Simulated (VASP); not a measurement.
NiGe, 2 atoms in the cell. It takes space group F-43m (No. 216, cubic). Conventional cell: a = 5.076 Å, b = 5.076 Å, c = 5.076 Å, α = 90.00°, β = 90.00°, γ = 90.00°. Ni (site symmetry -43m) has 4 Ge at 2.20 Å within 2.9 Å. Within 2.9 Å of Ge (site symmetry -43m) lie 4 Ni at 2.20 Å. 

| Property | Result |
| --- | --- |
| Program | VASP 6.6.1 |
| Task | single point |
| Functional | PBEsol |
| Potentials or basis | VASP PAW PBE potentials, release 64 (Ni, Ge_d) |
| Cutoff | 600 eV |
| k mesh | 6 × 6 × 6 |
| Occupations | gaussian, width 0.1 eV |
| Spin | collinear spin, ferromagnetic start |
| Starting moments | [1.0, 0.0] μB |
| Dipole correction | no |
| Further INCAR settings | ALGO = Normal; EDIFF = 1e-06; NBANDS = 23 |

Potentials or basis: VASP PAW PBE potentials, release 64 (Ni, Ge_d).

Run with:

```bash
$ cat potpaw_PBE.64/Ni/POTCAR potpaw_PBE.64/Ge_d/POTCAR > POTCAR
$ mpirun -np 1 vasp_std > vasp.out
```

Hardware: 1 thread of Intel(R) Xeon(R) Processor (Emerald Rapids) (shared host).

Problem. Estimate the wall time of this run.

Solution. Wall time 60 s on 1 thread of Intel(R) Xeon(R) Processor (Emerald Rapids), with other jobs on the host, peak memory 0.2 GiB. Counts: scf iterations 14, k points 16.
